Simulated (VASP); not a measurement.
# C in VASP: single point with LDA

Aim: the single point of C with LDA.

Everything below comes from runs of VASP 6.6.1. Logs are shortened: lines on timing, memory, paths and dates and some standing lists are left out, and cuts for length are marked.

### 1 The cell of the first run

The cell holds a sheet with vacuum, 2 atoms: a = 2.465 Å, b = 2.465 Å, c = 14.000 Å, α = 90.00°, β = 90.00°, γ = 120.00°.

### 2 Single point, LDA

INCAR reads:

```
SYSTEM = C
PREC = Accurate
ENCUT = 520
EDIFF = 1E-6
ISMEAR = 0
SIGMA = 0.03
LREAL = .False.
LASPH = .True.
NELM = 120
ALGO = Normal
ISIF = 2
LWAVE = .False.
LCHARG = .True.
LDIPOL = .True.
IDIPOL = 3
DIPOL = 0.5 0.5 0.500
LELF = .True.
LVHAR = .True.
LVACPOTAV = .True.
NBANDS = 11
GGA_COMPAT = .False.
NELMDL = -8
```

KPOINTS reads:

```
regular mesh
0
Gamma
  18 18 1
  0 0 0
```

POSCAR reads:

```
C
1.0
    2.4650000000      0.0000000000      0.0000000000
   -1.2325000000      2.1347526203      0.0000000000
    0.0000000000      0.0000000000     14.0000000000
C
2
Direct
    0.3333330000      0.6666670000      0.5000000000
    0.6666670000      0.3333330000      0.5000000000
```

Potentials or basis: VASP PAW LDA potentials, release 64 (C).

Launch:

```
$ cat potpaw_LDA.64/C/POTCAR > POTCAR
$ mpirun -np 1 vasp_std > vasp.out
```

OUTCAR:

```text
SYSTEM = C
   PREC = Accurate
   ENCUT = 520
   EDIFF = 1E-6
   ISMEAR = 0
   LREAL = .False.
   LASPH = .True.
   NELM = 120
   ISIF = 2
   NELMDL = -8

 ion  position               nearest neighbor table
   1  0.333  0.667  0.500-   2 1.42   2 1.42   2 1.42
   2  0.667  0.333  0.500-   1 1.42   1 1.42   1 1.42

  LATTYP: Found a hexagonal cell.
 ALAT       =     2.4650000000
 C/A-ratio  =     5.6795131846

  Lattice vectors:

 A1 = (   2.4650000000,   0.0000000000,   0.0000000000)
 A2 = (  -1.2325000000,   2.1347526203,   0.0000000000)
 A3 = (   0.0000000000,   0.0000000000,  14.0000000000)

Analysis of symmetry for initial positions (statically):
=====================================================================
 Subroutine PRICEL returns:
 Original cell was already a primitive cell.

 Routine SETGRP: Setting up the symmetry group for a
 hexagonal supercell.

 Subroutine GETGRP returns: Found 24 space group operations
 (whereof 24 operations were pure point group operations)
 out of a pool of 24 trial point group operations.

The static configuration has the point symmetry D_6h.

Analysis of symmetry for dynamics (positions and initial velocities):
=====================================================================
 Subroutine PRICEL returns:
 Original cell was already a primitive cell.

 Routine SETGRP: Setting up the symmetry group for a
 hexagonal supercell.

 Subroutine GETGRP returns: Found 24 space group operations
 (whereof 24 operations were pure point group operations)
 out of a pool of 24 trial point group operations.

The dynamic configuration has the point symmetry D_6h.

 Subroutine INISYM returns: Found 24 space group operations
 (whereof 24 operations are pure point group operations),
 and found     1 'primitive' translations

----------------------------------------------------------------------------------------

                                     Primitive cell

  volume of cell :      73.6703

  direct lattice vectors                    reciprocal lattice vectors
     2.465000000  0.000000000  0.000000000     0.405679513  0.234219176  0.000000000
    -1.232500000  2.134752620  0.000000000     0.000000000  0.468438352  0.000000000
     0.000000000  0.000000000 14.000000000     0.000000000  0.000000000  0.071428571

  length of vectors
     2.465000000  2.465000000 14.000000000     0.468438352  0.468438352  0.071428571

  position of ions in fractional coordinates (direct lattice)
     0.333333000  0.666667000  0.500000000
     0.666667000  0.333333000  0.500000000

  ion indices of the primitive-cell ions
   primitive index   ion index
                 1           1
                 2           2

----------------------------------------------------------------------------------------

 KPOINTS: regular mesh

Automatic generation of k-mesh.
 Grid dimensions read from file:
 generate k-points for:   18   18    1

 Generating k-lattice:

  Cartesian coordinates                     Fractional coordinates (reciprocal lattice)
     0.022537751  0.013012176  0.000000000     0.055555556  0.000000000  0.000000000
     0.000000000  0.026024353  0.000000000     0.000000000  0.055555556  0.000000000
     0.000000000  0.000000000  0.071428571     0.000000000  0.000000000  1.000000000

  Length of vectors
     0.026024353  0.026024353  0.071428571

  Shift w.r.t. Gamma in fractional coordinates (k-lattice)
     0.000000000  0.000000000  0.000000000

 Subroutine IBZKPT returns following result:
 ===========================================

 Found     37 irreducible k-points:

 Following reciprocal coordinates:
            Coordinates               Weight
  0.000000  0.000000  0.000000      1.000000
  0.055556 -0.000000  0.000000      6.000000
  0.111111 -0.000000  0.000000      6.000000
  0.166667 -0.000000  0.000000      6.000000
  0.222222  0.000000  0.000000      6.000000
  0.277778 -0.000000  0.000000      6.000000
[... 16 lines left out ...]
  0.333333  0.111111  0.000000     12.000000
  0.388889  0.111111  0.000000     12.000000
 [... further k-points ...]
   k-points           NKPTS =     37   k-points in BZ     NKDIM =     37   number of bands    NBANDS=     11
   number of dos      NEDOS =    301   number of ions     NIONS =      2
   total plane-waves  NPLWV =  34992
   dimension x,y,z NGX =    18 NGY =   18 NGZ =  108
   dimension x,y,z NGXF=    36 NGYF=   36 NGZF=  216
   ions per type =               2
   NGX,Y,Z   is equivalent  to a cutoff of  12.14, 12.14, 12.82 a.u.
   NGXF,Y,Z  is equivalent  to a cutoff of  24.28, 24.28, 25.65 a.u.
 SYSTEM =  C
   PREC   = accura    normal or accurate (medium, high low for compatibility)
   ISTART =      0    job   : 0-new  1-cont  2-samecut
   ICHARG =      2    charge: 1-file 2-atom 10-const
   ISPIN  =      1    spin polarized calculation?
   LNONCOLLINEAR =      F non collinear calculations
   LSORBIT =      F    spin-orbit coupling
   LASPH  =      T    aspherical Exc in radial PAW
   ENCUT  =  520.0 eV  38.22 Ry    6.18 a.u.   4.58  4.58 26.03*2*pi/ulx,y,z
   NELM   =    120;   NELMIN=  2; NELMDL= -8     # of ELM steps
   EDIFF  = 0.1E-05   stopping-criterion for ELM
   LREAL  =      F    real-space projection
   EDIFFG = 0.1E-04   stopping-criterion for IOM
   NSW    =      0    number of steps for IOM
   IBRION =     -1    ionic relax: 0-MD 1-quasi-New 2-CG
   NFREE  =      0    steps in history (QN), initial steepest desc. (CG)
   ISIF   =      2    stress and relaxation
   ISYM   =      2    0-nonsym 1-usesym 2-fastsym
   POTIM  = 0.5000    time-step for ionic-motion
   TEBEG  =    0.0;   TEEND  =   0.0 temperature during run
   PSTRESS=    0.0 pullay stress
   NELECT =       8.0000    total number of electrons
   NUPDOWN=      -1.0000    fix difference up-down
   EMIN   =  10.00;   EMAX   =-10.00  energy-range for DOS
   EFERMI =   0.00;   METHOD = LEGACY
   ISMEAR =     0;   SIGMA  =   0.03  broadening in eV -4-tet -1-fermi 0-gaus
   EFERMI_NEDOS =   21; number of points for ismear=-14 and -15
   IALGO  =     38    algorithm
   IMIX   =      4    mixing-type and parameters
     AMIX     =   0.40;   BMIX     =  1.00
     AMIX_MAG =   1.60;   BMIX_MAG =  1.00
  volume/ion in A,a.u.               =      36.84       248.58
  Fermi-wavevector in a.u.,A,eV,Ry     =   0.781041  1.475954  8.299901  0.610025
  Thomas-Fermi vector in A             =   1.884477
   LORBIT       =      0    0 simple, 1 ext, 2 COOP (PROOUT), +10 PAW based schemes
   GGA     = CA    functional components
   LHFCALC =     F    Hartree Fock is set to
   AEXX    =    0.0000 exact exchange contribution
   IVDW    =     0    specifies the selected vdW correction
   LEPSILON=     F    determine dielectric tensor
   LRPA    =     F    only Hartree local field effects (RPA)
 non-spin polarized calculation
 Gauss-broadening in eV      SIGMA  =   0.03
  energy-cutoff  :      520.00
  volume of cell :       73.67
 maximum number of plane-waves:      2018
   NGX =  9   NGY =  9   NGZ = 53

 dipolmoment           0.000000      0.000000     -0.000000 electrons x Angstroem

 number of electron       7.9999996 magnetization

 dipolmoment           0.000000      0.000000      0.000000 electrons x Angstroem

 Free energy of the ion-electron system (eV)
  ---------------------------------------------------
  ext. energy  EPLUGINS =         0.00000000
  ---------------------------------------------------
  free energy    TOTEN  =       -20.16732653 eV

  energy without entropy =      -20.16711758  energy(sigma->0) =      -20.16722205

 E-fermi :  -2.3502     XC(G=0):  -3.1365

 val. band max:       -2.3502225813   @ k =   0.3333   0.3333   0.0000
 cond. band min:      -2.3501716723   @ k =   0.3333   0.3333   0.0000
 fundamental gap:      0.0000509090
 Fermi energy:        -2.3501971269

 k-point     1 :       0.0000    0.0000    0.0000
  band No.  band energies     occupation
      1     -21.6586      2.00000
      2      -9.9976      2.00000
      3      -5.3881      2.00000
      4      -5.3880      2.00000
      5       1.0433      0.00000
      6       2.1524      0.00000
      7       2.7187      0.00000
      8       4.9092      0.00000
      9       5.7819      0.00000
     10       5.9130      0.00000
     11       5.9132      0.00000

 k-point     2 :       0.0556   -0.0000    0.0000
  band No.  band energies     occupation
      1     -21.5861      2.00000
      2      -9.9102      2.00000
      3      -5.6779      2.00000
      4      -5.5442      2.00000
      5       1.1417      0.00000
      6       2.2518      0.00000
      7       2.8195      0.00000
      8       5.0076      0.00000
      9       5.8486      0.00000
     10       5.9846      0.00000
     11       6.2269      0.00000

 k-point     3 :       0.1111   -0.0000    0.0000
  band No.  band energies     occupation
      1     -21.3688      2.00000
      2      -9.6489      2.00000
      3      -6.4763      2.00000
      4      -5.9592      2.00000
      5       1.4369      0.00000
      6       2.5496      0.00000
      7       3.1217      0.00000
      8       5.3021      0.00000
      9       5.9515      0.00000
     10       6.2290      0.00000
     11       7.1109      0.00000

 k-point     4 :       0.1667   -0.0000    0.0000
  band No.  band energies     occupation
      1     -21.0078      2.00000
      2      -9.2169      2.00000
      3      -7.6272      2.00000
      4      -6.5174      2.00000
      5       1.9288      0.00000
      6       3.0442      0.00000
      7       3.6253      0.00000
      8       5.7882      0.00000
      9       5.9354      0.00000
     10       6.7011      0.00000
     11       6.9523      0.00000

 k-point     5 :       0.2222    0.0000    0.0000
  band No.  band energies     occupation
      1     -20.5049      2.00000
      2      -8.9792      2.00000
      3      -8.6205      2.00000
      4      -7.1106      2.00000
      5       2.6165      0.00000
      6       3.7286      0.00000
      7       4.3296      0.00000
      8       5.5941      0.00000
      9       5.8058      0.00000
     10       6.4961      0.00000
     11       7.3832      0.00000
[... 211 lines left out ...]
 k-point    21 :       0.2222    0.1111    0.0000
  band No.  band energies     occupation
      1     -19.6511      2.00000
      2     -10.4075      2.00000
      3      -8.4757      2.00000
      4      -7.6214      2.00000
      5       3.7813      0.00000
      6       3.7949      0.00000
      7       4.9238      0.00000
      8       5.5390      0.00000
      9       6.7579      0.00000
     10       7.6221      0.00000
     11       8.5627      0.00000

 k-point    22 :       0.2778    0.1111    0.0000
  band No.  band energies     occupation
      1     -18.8785      2.00000
      2     -11.7787      2.00000
      3      -8.9807      2.00000
      4      -6.7456      2.00000
      5       2.3454      0.00000
      6       4.8668      0.00000
      7       5.9855      0.00000
      8       6.5559      0.00000
      9       6.7069      0.00000
     10       8.6487      0.00000
     11       9.6340      0.00000

 k-point    23 :       0.3333    0.1111    0.0000
  band No.  band energies     occupation
      1     -17.9816      2.00000
      2     -13.1427      2.00000
      3      -9.3472      2.00000
      4      -5.7878      2.00000
      5       0.9413      0.00000
      6       6.1014      0.00000
      7       6.4869      0.00000
      8       7.2191      0.00000
      9       7.9625      0.00000
     10       9.7874      0.00000
     11      10.8922      0.00000

 k-point    24 :       0.3889    0.1111    0.0000
  band No.  band energies     occupation
      1     -16.9862      2.00000
      2     -14.4324      2.00000
      3      -9.5695      2.00000
      4      -4.8834      2.00000
      5      -0.2491      0.00000
      6       6.3442      0.00000
      7       7.5799      0.00000
      8       8.5671      0.00000
      9       9.4650      0.00000
     10      10.7406      0.00000
     11      10.7980      0.00000

 [... further k-points ...]

------------------------ aborting loop because EDIFF is reached ----------------------------------------

  FORCE on cell =-STRESS in cart. coord.  units (eV):
  Direction    XX          YY          ZZ          XY          YZ          ZX
  --------------------------------------------------------------------------------------
  -------------------------------------------------------------------------------------
  Total       -1.0026895     -1.0026895     -0.0138610     -0.0000000      0.0000000      0.0000000
  in kB      -21.8064273    -21.8064273     -0.3014485     -0.0000000      0.0000000      0.0000000
  external PRESSURE =     -14.6381010 kB  Pullay stress =       0.0000000 kB

 VOLUME and BASIS-vectors are now :
 -----------------------------------------------------------------------------
  energy-cutoff  :      520.00
  volume of cell :       73.67
      direct lattice vectors                 reciprocal lattice vectors
     2.465000000  0.000000000  0.000000000     0.405679513  0.234219176  0.000000000
    -1.232500000  2.134752620  0.000000000     0.000000000  0.468438352  0.000000000
     0.000000000  0.000000000 14.000000000     0.000000000  0.000000000  0.071428571

 POSITION                                       TOTAL-FORCE (eV/Angst)
 -----------------------------------------------------------------------------------
     -0.00000      1.42317      7.00000        -0.000000      0.000000      0.000000
      1.23250      0.71158      7.00000         0.000000     -0.000000      0.000000
 -----------------------------------------------------------------------------------
    total drift:                                0.000000     -0.000000      0.000000

  FREE ENERGIE OF THE ION-ELECTRON SYSTEM (eV)
  ---------------------------------------------------
  free  energy   TOTEN  =       -20.1673265344 eV

  energy  without entropy=      -20.1671175755  energy(sigma->0) =      -20.16722205

 vacuum level on the upper side and lower side of the slab         2.199         2.199
```

It took 40 s on 1 thread of Intel Xeon 8481C, shared host; peak memory 0.16 GiB.

Results:

| Property | Result |
| --- | --- |
| Free energy | -20.1673 eV |
| Band gap on the k mesh | zero (filled and empty bands touch) |
